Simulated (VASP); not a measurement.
# Bi2Te3 (R-3m) in VASP: single point with RPBE

Aim: the single point of Bi2Te3 with RPBE.

Everything below comes from runs of VASP 6.6.1. Logs are shortened: lines on timing, memory, paths and dates and some standing lists are left out, and cuts for length are marked.

**1. The cell of the first run**

Symmetry: R-3m, No. 166, trigonal system. The conventional cell has a = 4.386 Å, b = 4.386 Å, c = 30.497 Å, α = 90.00°, β = 90.00°, γ = 120.00°. Bi (site symmetry 3m) has 6 Te at 3.07 to 3.24 Å within 4.0 Å. Within 4.6 Å of Te (site symmetry -3m) lie 6 Bi at 3.24 Å and 12 Te at 4.39 to 4.54 Å. Te (site symmetry 3m) has 3 Bi at 3.07 Å and 3 Te at 3.66 Å within 4.0 Å.

**2. Single point, RPBE**

File INCAR:

```
SYSTEM = Bi2Te3
PREC = Accurate
ENCUT = 500
EDIFF = 1E-6
ISMEAR = 0
SIGMA = 0.01
LREAL = .False.
LASPH = .True.
NELM = 120
ALGO = Normal
ISIF = 2
LWAVE = .False.
LCHARG = .False.
GGA = RP
NBANDS = 32
GGA_COMPAT = .False.
```

File KPOINTS:

```
Automatic mesh
0
Gamma
  4 4 4
  0.5 0.5 0.5
```

File POSCAR:

```
Bi2Te3
1.0
    2.1929998785      1.2661290702     10.1656670000
   -2.1929998785      1.2661290702     10.1656670000
    0.0000000000     -2.5322581403     10.1656670000
Bi Te
2 3
Direct
    0.3997583545      0.3997583545      0.3997583545
    0.6002416455      0.6002416455      0.6002416455
    0.0000000000      0.0000000000      0.0000000000
    0.2099578960      0.2099578960      0.2099578960
    0.7900421040      0.7900421040      0.7900421040
```

Potentials or basis: VASP PAW PBE potentials, release 64 (Bi_d, Te).

Started as:

```sh
$ cat potpaw_PBE.64/Bi_d/POTCAR potpaw_PBE.64/Te/POTCAR > POTCAR
$ mpirun -np 1 vasp_std > vasp.out
```

OUTCAR:

```text
SYSTEM = Bi2Te3
   PREC = Accurate
   ENCUT = 500
   EDIFF = 1E-6
   ISMEAR = 0
   LREAL = .False.
   LASPH = .True.
   NELM = 120
   ISIF = 2
   GGA = RP

 ion  position               nearest neighbor table
   1  0.400  0.400  0.400-   5 3.07   5 3.07   5 3.07   3 3.24   3 3.24   3 3.24
   2  0.600  0.600  0.600-   4 3.07   4 3.07   4 3.07   3 3.24   3 3.24   3 3.24
   3  0.000  0.000  0.000-   2 3.24   1 3.24   2 3.24   2 3.24   1 3.24   1 3.24
   4  0.210  0.210  0.210-   2 3.07   2 3.07   2 3.07   5 3.66   5 3.66   5 3.66
   5  0.790  0.790  0.790-   1 3.07   1 3.07   1 3.07   4 3.66   4 3.66   4 3.66

  LATTYP: Found a trigonal (rhomboedric) cell.
 ALAT       =    10.4763121777
 COS(alpha) =     0.9123624257

  Lattice vectors:

 A1 = (   2.1929998785,   1.2661290702,  10.1656670000)
 A2 = (  -2.1929998785,   1.2661290702,  10.1656670000)
 A3 = (   0.0000000000,  -2.5322581403,  10.1656670000)

Analysis of symmetry for initial positions (statically):
=====================================================================
 Subroutine PRICEL returns:
 Original cell was already a primitive cell.

 Routine SETGRP: Setting up the symmetry group for a
 trigonal (rhombohedral) supercell.

 Subroutine GETGRP returns: Found 12 space group operations
 (whereof 12 operations were pure point group operations)
 out of a pool of 12 trial point group operations.

The static configuration has the point symmetry D_3d.

Analysis of symmetry for dynamics (positions and initial velocities):
=====================================================================
 Subroutine PRICEL returns:
 Original cell was already a primitive cell.

 Routine SETGRP: Setting up the symmetry group for a
 trigonal (rhombohedral) supercell.

 Subroutine GETGRP returns: Found 12 space group operations
 (whereof 12 operations were pure point group operations)
 out of a pool of 12 trial point group operations.

The dynamic configuration has the point symmetry D_3d.

 Subroutine INISYM returns: Found 12 space group operations
 (whereof 12 operations are pure point group operations),
 and found     1 'primitive' translations

----------------------------------------------------------------------------------------

                                     Primitive cell

  volume of cell :     169.3572

  direct lattice vectors                    reciprocal lattice vectors
     2.192999879  1.266129070 10.165667000     0.227998189  0.131634816  0.032790109
    -2.192999879  1.266129070 10.165667000    -0.227998189  0.131634816  0.032790109
     0.000000000 -2.532258140 10.165667000     0.000000000 -0.263269631  0.032790109

  length of vectors
    10.476312178 10.476312178 10.476312178     0.265303769  0.265303769  0.265303769

  position of ions in fractional coordinates (direct lattice)
     0.399758355  0.399758355  0.399758355
     0.600241645  0.600241645  0.600241645
     0.000000000  0.000000000  0.000000000
     0.209957896  0.209957896  0.209957896
     0.790042104  0.790042104  0.790042104

  ion indices of the primitive-cell ions
   primitive index   ion index
                 1           1
                 2           2
                 3           3
                 4           4
                 5           5

----------------------------------------------------------------------------------------

 KPOINTS: Automatic mesh

Automatic generation of k-mesh.
 Grid dimensions read from file:
 generate k-points for:    4    4    4

 Generating k-lattice:

  Cartesian coordinates                     Fractional coordinates (reciprocal lattice)
     0.056999547  0.032908704  0.008197527     0.250000000  0.000000000  0.000000000
    -0.056999547  0.032908704  0.008197527     0.000000000  0.250000000  0.000000000
     0.000000000 -0.065817408  0.008197527     0.000000000  0.000000000  0.250000000

  Length of vectors
     0.066325942  0.066325942  0.066325942

  Shift w.r.t. Gamma in fractional coordinates (k-lattice)
     0.500000000  0.500000000  0.500000000

 Subroutine IBZKPT returns following result:
 ===========================================

 Found     10 irreducible k-points:

 Following reciprocal coordinates:
            Coordinates               Weight
  0.125000  0.125000  0.125000      2.000000
  0.375000  0.125000  0.125000      6.000000
 -0.375000  0.125000  0.125000      6.000000
 -0.125000  0.125000  0.125000      6.000000
  0.375000  0.375000  0.125000      6.000000
 -0.375000  0.375000  0.125000     12.000000
 -0.125000  0.375000  0.125000     12.000000
 -0.375000 -0.375000  0.125000      6.000000
  0.375000  0.375000  0.375000      2.000000
 -0.375000  0.375000  0.375000      6.000000
   k-points           NKPTS =     10   k-points in BZ     NKDIM =     10   number of bands    NBANDS=     32
   number of dos      NEDOS =    301   number of ions     NIONS =      5
   total plane-waves  NPLWV = 512000
   dimension x,y,z NGX =    80 NGY =   80 NGZ =   80
   dimension x,y,z NGXF=   160 NGYF=  160 NGZF=  160
   ions per type =               2   3
   NGX,Y,Z   is equivalent  to a cutoff of  12.69, 12.69, 12.69 a.u.
   NGXF,Y,Z  is equivalent  to a cutoff of  25.39, 25.39, 25.39 a.u.
 SYSTEM =  Bi2Te3
   PREC   = accura    normal or accurate (medium, high low for compatibility)
   ISTART =      0    job   : 0-new  1-cont  2-samecut
   ICHARG =      2    charge: 1-file 2-atom 10-const
   ISPIN  =      1    spin polarized calculation?
   LNONCOLLINEAR =      F non collinear calculations
   LSORBIT =      F    spin-orbit coupling
   LASPH  =      T    aspherical Exc in radial PAW
   ENCUT  =  500.0 eV  36.75 Ry    6.06 a.u.  19.10 19.10 19.10*2*pi/ulx,y,z
   NELM   =    120;   NELMIN=  2; NELMDL= -5     # of ELM steps
   EDIFF  = 0.1E-05   stopping-criterion for ELM
   LREAL  =      F    real-space projection
   EDIFFG = 0.1E-04   stopping-criterion for IOM
   NSW    =      0    number of steps for IOM
   IBRION =     -1    ionic relax: 0-MD 1-quasi-New 2-CG
   NFREE  =      0    steps in history (QN), initial steepest desc. (CG)
   ISIF   =      2    stress and relaxation
   ISYM   =      2    0-nonsym 1-usesym 2-fastsym
   POTIM  = 0.5000    time-step for ionic-motion
   TEBEG  =    0.0;   TEEND  =   0.0 temperature during run
   PSTRESS=    0.0 pullay stress
   NELECT =      48.0000    total number of electrons
   NUPDOWN=      -1.0000    fix difference up-down
   EMIN   =  10.00;   EMAX   =-10.00  energy-range for DOS
   EFERMI =   0.00;   METHOD = LEGACY
   ISMEAR =     0;   SIGMA  =   0.01  broadening in eV -4-tet -1-fermi 0-gaus
   EFERMI_NEDOS =   21; number of points for ismear=-14 and -15
   IALGO  =     38    algorithm
   IMIX   =      4    mixing-type and parameters
     AMIX     =   0.40;   BMIX     =  1.00
     AMIX_MAG =   1.60;   BMIX_MAG =  1.00
  volume/ion in A,a.u.               =      33.87       228.58
  Fermi-wavevector in a.u.,A,eV,Ry     =   1.075360  2.032136 15.733774  1.156400
  Thomas-Fermi vector in A             =   2.211215
   LORBIT       =      0    0 simple, 1 ext, 2 COOP (PROOUT), +10 PAW based schemes
   GGA     = RP    functional components
   LHFCALC =     F    Hartree Fock is set to
   AEXX    =    0.0000 exact exchange contribution
   IVDW    =     0    specifies the selected vdW correction
   LEPSILON=     F    determine dielectric tensor
   LRPA    =     F    only Hartree local field effects (RPA)
 non-spin polarized calculation
 Gauss-broadening in eV      SIGMA  =   0.01
  energy-cutoff  :      500.00
  volume of cell :      169.36
 maximum number of plane-waves:      4313
 NGX is ok and might be reduce to    80

 number of electron      48.0000004 magnetization

 Free energy of the ion-electron system (eV)
  ---------------------------------------------------
  ext. energy  EPLUGINS =         0.00000000
  ---------------------------------------------------
  free energy    TOTEN  =       -16.50548865 eV

  energy without entropy =      -16.50548865  energy(sigma->0) =      -16.50548865

 E-fermi :   6.2872     XC(G=0):  -9.2095

 val. band max:        6.2254159489   @ k =   0.1250   0.1250   0.1250
 cond. band min:       6.7593680719   @ k =   0.1250   0.1250   0.1250
 fundamental gap:      0.5339521230
 Fermi energy:         6.2871636414

 k-point     1 :       0.1250    0.1250    0.1250
  band No.  band energies     occupation
      1     -16.9646      2.00000
      2     -16.9646      2.00000
      3     -16.9635      2.00000
      4     -16.9635      2.00000
      5     -16.9540      2.00000
      6     -16.9527      2.00000
[... 24 lines left out ...]
     31      11.1761      0.00000
     32      11.7601      0.00000

 k-point     2 :       0.3750    0.1250    0.1250
  band No.  band energies     occupation
      1     -16.9681      2.00000
      2     -16.9664      2.00000
      3     -16.9584      2.00000
      4     -16.9572      2.00000
      5     -16.9548      2.00000
      6     -16.9528      2.00000
[... 24 lines left out ...]
     31      10.2421      0.00000
     32      11.7122      0.00000

 k-point     3 :      -0.3750    0.1250    0.1250
  band No.  band energies     occupation
      1     -16.9727      2.00000
      2     -16.9703      2.00000
      3     -16.9580      2.00000
      4     -16.9556      2.00000
      5     -16.9555      2.00000
      6     -16.9530      2.00000
[... 24 lines left out ...]
     31      10.2863      0.00000
     32      11.2128      0.00000

 k-point     4 :      -0.1250    0.1250    0.1250
  band No.  band energies     occupation
      1     -16.9681      2.00000
      2     -16.9663      2.00000
      3     -16.9584      2.00000
      4     -16.9572      2.00000
      5     -16.9548      2.00000
      6     -16.9528      2.00000
[... 164 lines left out ...]
     31      11.2323      0.00000
     32      11.6451      0.00000

 k-point     9 :       0.3750    0.3750    0.3750
  band No.  band energies     occupation
      1     -16.9646      2.00000
      2     -16.9646      2.00000
      3     -16.9635      2.00000
      4     -16.9635      2.00000
      5     -16.9540      2.00000
      6     -16.9527      2.00000
[... 24 lines left out ...]
     31      11.0729      0.00000
     32      11.9126      0.00000

 k-point    10 :      -0.3750    0.3750    0.3750
  band No.  band energies     occupation
      1     -16.9681      2.00000
      2     -16.9664      2.00000
      3     -16.9584      2.00000
      4     -16.9572      2.00000
      5     -16.9548      2.00000
      6     -16.9528      2.00000
[... 24 lines left out ...]
     31      10.3926      0.00000
     32      11.2760      0.00000

------------------------ aborting loop because EDIFF is reached ----------------------------------------

  FORCE on cell =-STRESS in cart. coord.  units (eV):
  Direction    XX          YY          ZZ          XY          YZ          ZX
  --------------------------------------------------------------------------------------
  -------------------------------------------------------------------------------------
  Total        3.5943838      3.5943838      3.4710518      0.0000000      0.0000000      0.0000000
  in kB       34.0041021     34.0041021     32.8373391      0.0000000      0.0000000      0.0000000
  external PRESSURE =      33.6151811 kB  Pullay stress =       0.0000000 kB

 VOLUME and BASIS-vectors are now :
 -----------------------------------------------------------------------------
  energy-cutoff  :      500.00
  volume of cell :      169.36
      direct lattice vectors                 reciprocal lattice vectors
     2.192999879  1.266129070 10.165667000     0.227998189  0.131634816  0.032790109
    -2.192999879  1.266129070 10.165667000    -0.227998189  0.131634816  0.032790109
     0.000000000 -2.532258140 10.165667000     0.000000000 -0.263269631  0.032790109

 POSITION                                       TOTAL-FORCE (eV/Angst)
 -----------------------------------------------------------------------------------
      0.00000      0.00000     12.19143         0.000000     -0.000000     -0.003185
      0.00000      0.00000     18.30557         0.000000      0.000000      0.003185
      0.00000      0.00000      0.00000         0.000000      0.000000     -0.000000
      0.00000      0.00000      6.40309         0.000000     -0.000000     -0.007646
      0.00000      0.00000     24.09391         0.000000      0.000000      0.007646
 -----------------------------------------------------------------------------------
    total drift:                               -0.000000     -0.000000      0.000000

  FREE ENERGIE OF THE ION-ELECTRON SYSTEM (eV)
  ---------------------------------------------------
  free  energy   TOTEN  =       -16.5054886471 eV

  energy  without entropy=      -16.5054886471  energy(sigma->0) =      -16.50548865
```

It took 4.4 min on 1 thread of Intel Xeon 8481C, shared host; peak memory 0.89 GiB.

Results:

```
Free energy            : -16.5055 eV
Pressure               : 3.4 GPa
Largest force          : 0.008 eV/Å
Band gap on the k mesh : 0.53 eV
```

Forces in eV/Å, atoms in the order of the input:
```
Bi   0.000  0.000 -0.003
Bi   0.000  0.000  0.003
Te   0.000  0.000  0.000
Te   0.000  0.000 -0.008
Te   0.000  0.000  0.008
```

Caveat: the cell stands under pressure; the PAW data sets were made with another functional, which shifts forces and pressure a little; spin-orbit coupling is left out, which moves the levels of the heavy elements; a shifted mesh leaves out Γ, where band edges can lie.
